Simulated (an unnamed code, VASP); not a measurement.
**One calculation of Al2O3, two programs**

```
Al O
1.0
     2.36436    1.36506    4.29655
    -2.36436    1.36506    4.29655
     0.00000   -2.73013    4.29655
Al O
4 6
Cartesian
  0.0000 0.0000 4.5369
  0.0000 0.0000 1.9079
  0.0000 0.0000 8.3527
  0.0000 0.0000 10.9817
  -0.9182 1.3651 7.5190
  -0.7231 -1.4777 7.5190
  1.6413 0.1126 7.5190
  0.9182 -1.3651 5.3707
  0.7231 1.4777 5.3707
  -1.6413 -0.1126 5.3707
```

Alike in both runs: functional LDA; k mesh 9 × 9 × 9; occupations gaussian, width 0.02 eV; no spin polarisation.

The unnamed code relaxed the structure, and its values are those at the end. VASP's run is a single point on that final structure, the one shown.

```csv
,VASP,unnamed code
version,VASP 6.6.1,unnamed code
potentials or method,"VASP PAW LDA potentials, release 64 (Al, O)","scalar-relativistic, plane waves, PAW"
plane-wave cutoff (eV),600,420
valence electrons in the cell,48,48
```

The unnamed code gave:

* gap on the k mesh at the Fermi level (eV): 6.44
* least direct gap on the mesh (eV): 6.44
* pressure (GPa): 0.0

Question: What did VASP give for the same quantities?

Answer: gap on the k mesh at the Fermi level (eV): 6.45; least direct gap on the mesh (eV): 6.45; pressure (GPa): 0.5.

The unnamed code warns that its potentials were made for another functional, while VASP's fit it. LDA's correlation is that of Perdew and Zunger in VASP and of Perdew and Wang (1992) in the unnamed code.

Run times:

|  | unnamed code | VASP |
| --- | --- | --- |
| wall time | 5.8 s | not given |
| run on | 8 threads | 1 core |
| processor | AMD EPYC 9R45 (Zen 5) | virtual AMD Turin |
| launch command | `dft run input.yaml --threads 8 --pin off --max-ram 24576MiB --backend cpu --events-out ev --progress --plain --runs-dir out` | `mpirun -np 1 vasp_std > vasp.out` |

Each time is that of a single run on a shared host, so it is rough. The unnamed code's time covers its whole relaxation, of 8 steps. The unnamed code was a development build. These times show the scale of the cost.
